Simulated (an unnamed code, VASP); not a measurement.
**Ru2Rh: VASP beside the unnamed code**

```xyz
3
Lattice="2.6360 0.0000 0.0000 0.0000 2.6360 0.0000 0.0000 0.0000 5.4387" Properties=species:S:1:pos:R:3 pbc="T T T"
Ru    1.3180    1.3180    1.6044
Ru    1.3180    1.3180    3.8343
Rh    0.0000    0.0000    0.0000
```

Change from the starting cell: species swapped into the Ga2Cu type (P4/mmm, No. 123).

Alike in both runs: task relaxation of cell and atoms; functional PBE; k mesh 6 × 6 × 4; occupations gaussian, width 0.1 eV; no spin polarisation.

```csv
,VASP,unnamed code
version,VASP 6.6.1,unnamed code
potentials or method,"VASP PAW PBE potentials, release 64 (Ru_pv, Rh_pv), cutoff 600 eV","scalar-relativistic, plane waves, PAW"
valence electrons in the cell,43,49
```

VASP gave:

```
gap on the k mesh at the Fermi level, each at its own relaxed structure (eV) : none
relaxed volume (Å³/atom)                                                     : 14.89
relaxed length of the cell vector where the two differ most in proportion (Å)              : 6.102
```

Estimate the unnamed code's values.

gap on the k mesh at the Fermi level, each at its own relaxed structure (eV): none; relaxed volume (Å³/atom): 14.89; relaxed length of the cell vector where the two differ most in proportion (Å): 6.085.

A gap of «none» marks a metal or a gap that the smearing closes. VASP's potentials hold 43 valence electrons a cell and the unnamed code's 49, so a difference there can come from the potentials and not from the codes.

The k mesh is coarse, so the values compare programs but aren't converged. Noted on VASP's run: the volume moved by over 15 %.

Run times:

|  | VASP | unnamed code |
| --- | --- | --- |
| wall time | not given | 43 s |
| run on | 1 core | 1 thread |
| processor | Intel Xeon Platinum 8488C (Sapphire Rapids) | AMD EPYC (Zen 3) |
| launch command | `mpirun -np 1 vasp_std > vasp.out` | `dft run input.yaml --threads 1 --pin off --max-ram 2560MiB --backend cpu --events-out ev --progress --plain --runs-dir out` |

Each run was timed once on a host shared with other jobs, which can slow it. The unnamed code's time covers its whole relaxation, of 9 steps. The unnamed code was a development build. These times show the scale of the cost.
